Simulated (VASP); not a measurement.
Cr: single point with PBE

Cr:

```xyz
4
Lattice="3.8035 0.0000 0.0000 -1.9017 3.2939 0.0000 0.0000 0.0000 4.4276" Properties=species:S:1:pos:R:3 pbc="T T T"
Cr    0.0000    0.0000    1.1069
Cr    0.0000    0.0000    3.3207
Cr    0.0000    2.1959    3.3207
Cr    1.9017    1.0980    1.1069
```

| Property | Result |
| --- | --- |
| Program | VASP 6.6.1 |
| Task | single point |
| Functional | PBE |
| Potentials or basis | VASP PAW PBE potentials, release 64 (Cr_pv) |
| Cutoff | 520 eV |
| k mesh | 6 × 6 × 2 |
| Occupations | gaussian, width 0.1 eV |
| Spin | no spin polarisation |

```json
{
  "Pressure": "0.2 GPa",
  "Band gap on the k mesh": "zero (band 24 reaches 8.40 eV, above the bottom of band 25 at 8.19 eV)"
}
```

Stress tensor (GPa, compression positive):
```
0.22 0.00 0.00
0.00 0.22 0.00
0.00 0.00 0.03
```

Levels at points of the mesh, in eV from the Fermi level:
| k point | band 21 | band 22 | band 23 | band 24 | band 25 | band 26 | band 27 | band 28 |
| --- | --- | --- | --- | --- | --- | --- | --- | --- |
| (0.00, 0.00, 0.00) | -0.68 | -0.67 | -0.67 | 0.05 | 0.05 | 0.51 | 0.51 | 0.59 |
| (0.50, 0.00, 0.00) | -1.27 | -1.20 | -0.68 | -0.49 | 0.54 | 1.11 | 1.32 | 2.26 |
| (0.00, 0.00, 0.50) | -0.37 | -0.37 | -0.37 | -0.37 | 0.43 | 0.43 | 0.43 | 0.43 |
| (0.50, 0.00, 0.50) | -1.38 | -1.38 | -0.87 | -0.87 | 0.33 | 0.33 | 1.86 | 1.86 |

Wall time 30 s on 1 thread of Intel(R) Xeon(R) Platinum 8259CL CPU @ 2.50GHz (Skylake/Cascade Lake), on a shared host, peak memory 0.17 GiB.

Caveat: the k points lie up to 0.71 Å⁻¹ apart; the run has no spin polarisation. Spin polarisation is off, so any magnetic state and its effect on volume and gap are missing.
